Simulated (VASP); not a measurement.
# ErAlF2 (P4/mmm) in VASP: further runs, part 2 of 2

VASP 6.6.1.

## 3. Single point, PBE

This run uses another cell than the first one, of 21.25 Å³/atom.

Contents of INCAR:

```
PREC = Accurate ; ENCUT = 600
EDIFF = 1E-6 ; ISMEAR = 0
SIGMA = 0.1 ; LREAL = F
LASPH = T ; NELM = 200
ALGO = Normal ; ISIF = 2
LWAVE = F ; LCHARG = F
GGA = PE ; NBANDS = 21
GGA_COMPAT = F ; LMAXMIX = 6
```

Contents of KPOINTS:

```
regular mesh
0
Gamma
  14 14 8
```

Contents of POSCAR:

```
ErAlF2
1.0
    3.4790138052      0.0000000000      0.0000000000
    0.0000000000      3.4790138052      0.0000000000
    0.0000000000      0.0000000000      7.0222415138
Er Al F
1 1 2
Direct
    0.0000000000      0.0000000000      0.0000000000
    0.5000000000      0.5000000000      0.5000000000
    0.0000000000      0.0000000000      0.2975890264
    0.0000000000      0.0000000000      0.7024109736
```

Potentials or basis: VASP PAW PBE potentials, release 64 (Er_3, Al, F), 4f in core.

On the command line:

```
cat potpaw_PBE.64/Er_3/POTCAR potpaw_PBE.64/Al/POTCAR potpaw_PBE.64/F/POTCAR > POTCAR
mpirun -np 1 vasp_std > vasp.out
```

Run time: 3 min. Hardware: 1 thread of Intel Xeon 6975P-C (Granite Rapids), shared host; peak memory 0.5 GiB.

Results (log left out):

```yaml
Free_energy: -18.7028 eV
Pressure: 0.5 GPa
Largest_force: 0.238 eV/Å
Band_gap_on_the_k_mesh: zero (bands 13 and 14 overlap by 0.24 eV)
```

Forces in eV/Å, atoms in the order of the input:
```
Er   0.000  0.000  0.000
Al   0.000  0.000  0.000
F    0.000  0.000  0.238
F    0.000  0.000 -0.238
```

Stress tensor (GPa, compression positive):
```
-0.12  0.00  0.00
 0.00 -0.12  0.00
 0.00  0.00  1.78
```

Levels at points of the mesh, in eV from the Fermi level:
| k point | band 10 | band 11 | band 12 | band 13 | band 14 | band 15 | band 16 | band 17 |
| --- | --- | --- | --- | --- | --- | --- | --- | --- |
| (0.00, 0.00, 0.00) | -5.78 | -5.26 | -4.74 | -2.70 | -0.07 | -0.03 | 4.52 | 4.52 |
| (0.50, 0.00, 0.00) | -5.67 | -5.20 | -2.26 | -0.99 | 0.46 | 1.32 | 1.41 | 2.77 |
| (0.50, 0.50, 0.00) | -6.37 | -5.16 | -2.45 | -0.54 | 1.45 | 1.45 | 2.14 | 2.56 |
| (0.00, 0.00, 0.50) | -5.60 | -5.60 | -3.94 | -3.44 | -0.02 | 1.33 | 3.70 | 4.43 |
| (0.50, 0.00, 0.50) | -5.84 | -5.52 | -2.36 | -0.82 | 0.36 | 0.87 | 1.60 | 2.79 |
| (0.50, 0.50, 0.50) | -6.11 | -5.97 | -2.23 | -1.13 | 1.30 | 1.30 | 2.61 | 2.61 |

Caveat: spin-orbit coupling is left out, which moves the levels of the heavy elements; the 4f electrons are frozen in the core, so they carry no moment and show no levels; the run has no spin polarisation.

## 4. Single point, PBE

This run uses another cell than the first one, of 21.25 Å³/atom.

Contents of INCAR:

```
SYSTEM = ErAlF2
  PREC = Accurate
  ENCUT = 600
  EDIFF = 1E-6
  ISMEAR = 0
  SIGMA = 0.1
  LREAL = .FALSE.
  LASPH = .TRUE.
  NELM = 200
  ALGO = Normal
  ISIF = 2
  LWAVE = .FALSE.
  LCHARG = .TRUE.
  GGA = PE
  LELF = .TRUE.
  LVHAR = .TRUE.
  NBANDS = 21
  GGA_COMPAT = .FALSE.
  LMAXMIX = 6
```

Contents of KPOINTS:

```
regular mesh
0
G
  14 14 8
  0 0 0
```

POSCAR is that of step 3.

Potentials or basis: VASP PAW PBE potentials, release 64 (Er_3, Al, F), 4f in core.

On the command line:

```
cat potpaw_PBE.64/Er_3/POTCAR potpaw_PBE.64/Al/POTCAR potpaw_PBE.64/F/POTCAR > POTCAR
mpirun -np 1 vasp_std > vasp.out
```

OUTCAR:

```text
SYSTEM = ErAlF2
   PREC = Accurate
   ENCUT = 600
   EDIFF = 1E-6
   ISMEAR = 0
   LREAL = .FALSE.
   LASPH = .TRUE.
   NELM = 200
   ISIF = 2
   GGA = PE

 ion  position               nearest neighbor table
   1  0.000  0.000  0.000-   3 2.09   4 2.09
   2  0.500  0.500  0.500-
   3  0.000  0.000  0.298-   1 2.09
   4  0.000  0.000  0.702-   1 2.09

  LATTYP: Found a simple tetragonal cell.
 ALAT       =     3.4790138052
 C/A-ratio  =     2.0184575018

  Lattice vectors:

[... 763 lines left out ...]
     20       6.6086      0.00000
     21      10.1413      0.00000

 [... further k-points ...]
[... 5 lines left out ...]
  --------------------------------------------------------------------------------------
  -------------------------------------------------------------------------------------
  Total       -0.0611101     -0.0611101      0.9438365      0.0000000      0.0000000      0.0000000
  in kB       -1.1519556     -1.1519556     17.7917752      0.0000000      0.0000000      0.0000000
  external PRESSURE =       5.1626214 kB  Pullay stress =       0.0000000 kB

 VOLUME and BASIS-vectors are now :
 -----------------------------------------------------------------------------
  energy-cutoff  :      600.00
  volume of cell :       84.99
      direct lattice vectors                 reciprocal lattice vectors
     3.479013805  0.000000000  0.000000000     0.287437779  0.000000000  0.000000000
     0.000000000  3.479013805  0.000000000     0.000000000  0.287437779  0.000000000
     0.000000000  0.000000000  7.022241514     0.000000000  0.000000000  0.142404672

 POSITION                                       TOTAL-FORCE (eV/Angst)
 -----------------------------------------------------------------------------------
      0.00000      0.00000      0.00000        -0.000000      0.000000     -0.000000
      1.73951      1.73951      3.51112        -0.000000      0.000000     -0.000000
      0.00000      0.00000      2.08974         0.000000      0.000000      0.237694
      0.00000      0.00000      4.93250        -0.000000      0.000000     -0.237694
 -----------------------------------------------------------------------------------
    total drift:                               -0.000000     -0.000000      0.000000

  FREE ENERGIE OF THE ION-ELECTRON SYSTEM (eV)
  ---------------------------------------------------
  free  energy   TOTEN  =       -18.7027587986 eV

  energy  without entropy=      -18.6998003250  energy(sigma->0) =      -18.70127956
```

OSZICAR:

```text
N       E                     dE             d eps       ncg     rms          rms(c)
DAV:   1     0.168250536483E+03    0.16825E+03   -0.13177E+04 11467   0.131E+03
DAV:   2    -0.747227093793E+01   -0.17572E+03   -0.16815E+03 13035   0.381E+02
DAV:   3    -0.205063030442E+02   -0.13034E+02   -0.12966E+02 11805   0.921E+01
DAV:   4    -0.206248574934E+02   -0.11855E+00   -0.11840E+00 10178   0.843E+00
DAV:   5    -0.206296509031E+02   -0.47934E-02   -0.47930E-02 11394   0.154E+00    0.224E+01
DAV:   6    -0.187849985759E+02    0.18447E+01   -0.86037E+00 12038   0.220E+01    0.160E+01
DAV:   7    -0.187174331995E+02    0.67565E-01   -0.53075E-01 11431   0.556E+00    0.751E+00
DAV:   8    -0.187017099698E+02    0.15723E-01   -0.85320E-02 10980   0.216E+00    0.265E-01
DAV:   9    -0.187024807073E+02   -0.77074E-03   -0.11103E-02 10681   0.734E-01    0.140E-01
DAV:  10    -0.187027003613E+02   -0.21965E-03   -0.10434E-03 11851   0.259E-01    0.573E-02
DAV:  11    -0.187027550272E+02   -0.54666E-04   -0.10665E-04  9959   0.669E-02    0.293E-02
DAV:  12    -0.187027583854E+02   -0.33582E-05   -0.11569E-05 11707   0.374E-02    0.673E-03
DAV:  13    -0.187027587986E+02   -0.41322E-06   -0.26132E-06  8044   0.127E-02
   1 F= -.18702759E+02 E0= -.18701280E+02  d E =-.295847E-02
```

stdout:

```text
POSCAR found type information on POSCAR ErAlF
 POSCAR found :  3 types and       4 ions
 scaLAPACK will be used
 LDA part: xc-table for (Slater+PW92), standard interpolation
 POSCAR, INCAR and KPOINTS ok, starting setup
 FFT: planning ... GRIDC
 FFT: planning ... GRID_SOFT
 FFT: planning ... GRID
 WAVECAR not read
 entering main loop
```

It took 2.6 min on 1 thread of Intel Xeon 6975P-C (Granite Rapids), shared host; peak memory 0.49 GiB.

What came out:

```
Free energy            : -18.7028 eV
Pressure               : 0.5 GPa
Largest force          : 0.238 eV/Å
Band gap on the k mesh : zero (bands 13 and 14 overlap by 0.24 eV)
```

Forces on the atoms (eV/Å):
```
Er   0.000  0.000  0.000
Al   0.000  0.000  0.000
F    0.000  0.000  0.238
F    0.000  0.000 -0.238
```

Stress tensor (GPa, compression positive):
```
-0.12  0.00  0.00
 0.00 -0.12  0.00
 0.00  0.00  1.78
```

Caveat: spin-orbit coupling is left out, which moves the levels of the heavy elements; the 4f electrons are frozen in the core, so they carry no moment and show no levels; the run has no spin polarisation.
